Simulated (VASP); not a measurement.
Wanted: the native input for a VASP 6.6.1 run.

| Quantity | Value |
| --- | --- |
| Task | single point |
| Functional | r2SCAN |
| Potentials or basis | VASP PAW PBE potentials, release 64 (Ga_d, N) |
| Cutoff | 520 eV |
| k mesh | 12 × 12 × 6 |
| Occupations | gaussian, width 0.05 eV |
| Spin | no spin polarisation |
| Dipole correction | no |
| Further INCAR settings | ALGO = Normal; EDIFF = 1e-06; NBANDS = 26 |

The system is GaN.

```
Ga N
1.0
     3.05185    0.04206    0.00581
    -1.48950    2.91368   -0.02839
     0.00944   -0.04780    4.79650
Ga N
2 2
Direct
  0.34053 0.67603 0.99608
  0.64400 0.31914 0.50661
  0.35297 0.67239 0.37364
  0.66249 0.33244 0.87367
```

This cell differs from its parent crystal: atoms moved at random and the cell strained at random.

The input as run:

POSCAR

```
GaN
1.0
    3.0518508290      0.0420614454      0.0058085332
   -1.4894991343      2.9136770806     -0.0283865640
    0.0094361276     -0.0478008123      4.7964980118
Ga N
2 2
Direct
    0.3405328729      0.6760270442     -0.0039206266
    0.6440020415      0.3191385852      0.5066057941
    0.3529712765      0.6723946156      0.3736424425
    0.6624938091      0.3324397551      0.8736723901
```

INCAR.step1

```
PREC = Accurate
ENCUT = 520
ISMEAR = 0
SIGMA = 0.05
LREAL = False
LASPH = True
NELM = 100
NBANDS = 26
GGA = PE
ALGO = Normal
EDIFF = 1E-4
LWAVE = True
LCHARG = False
```

INCAR.step2

```
PREC = Accurate
ENCUT = 520
EDIFF = 1E-6
ISMEAR = 0
SIGMA = 0.05
LREAL = False
LASPH = True
NELM = 100
ALGO = Normal
ISIF = 2
LWAVE = False
LCHARG = False
METAGGA = R2SCAN
LMIXTAU = True
NBANDS = 26
ISTART = 1
```

KPOINTS

```
regular mesh
0
Gamma
  12 12 6
```

Potentials or basis: VASP PAW PBE potentials, release 64 (Ga_d, N).

Run with:

```bash
$ cat potpaw_PBE.64/Ga_d/POTCAR potpaw_PBE.64/N/POTCAR > POTCAR
$ cp INCAR.step1 INCAR
$ mpirun -np 1 vasp_std > vasp.out
$ cp INCAR.step2 INCAR
$ mpirun -np 1 vasp_std > vasp.out
```

It gave:

```
Pressure               : 19.1 GPa
Largest force          : 3.504 eV/Å
Band gap on the k mesh : 2.30 eV
```

Caveat: the cell differs from its parent crystal (atoms moved at random and the cell strained at random); the cell stands under pressure; the PAW data sets were made with another functional, which shifts forces and pressure a little.

Wall time 16 min on 1 thread of Intel(R) Xeon(R) Platinum 8259CL CPU @ 2.50GHz (Skylake/Cascade Lake) (shared host), peak memory 0.48 GiB.
